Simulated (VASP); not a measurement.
Runs of VASP 6.6.1 on Ba. The structure is that of space group Im-3m (No. 229), or close to it. The cells are those of the table. 

| cell | gap on the mesh (eV) | pressure (GPa) |
| --- | --- | --- |
| a = 4.309 Å, angles 109.1, 109.1, 110.3°, 1 atom | none | -0.4 |
| a = 4.460 Å, angles 109.5°, 1 atom | none | (a) |
| a = 4.265 Å, angles 109.5°, 1 atom | none | -0.2 |
| a = 4.287 Å, angles 108.7, 108.7, 111.1°, 1 atom | none | -0.3 |

Alike in all rows: task single point; level PBEsol; potentials or basis VASP PAW PBE potentials, release 64 (Ba_sv); no spin polarisation; k mesh 14 × 14 × 14; cutoff (eV) 500; smearing gaussian 0.15 eV.

**Question.** Fill in the values left out.

**Answer.** (a) -1.1.

Caveats: the PAW data sets were made with another functional, which shifts forces and pressure a little; spin-orbit coupling is left out, which moves the levels of the heavy elements.

A k mesh can miss the band edges, and the runs leave out spin-orbit coupling on Ba.

A gap of «none» marks levels without a gap at the run's occupations.

Cost: 4 timed runs behind this (PBEsol single point) needed 31 to 54 s of wall time each, on one MPI rank of Intel Xeon 8481C. Launch command: `mpirun -np 1 vasp_std > vasp.out`. The hosts were shared with other jobs, which can slow a run.
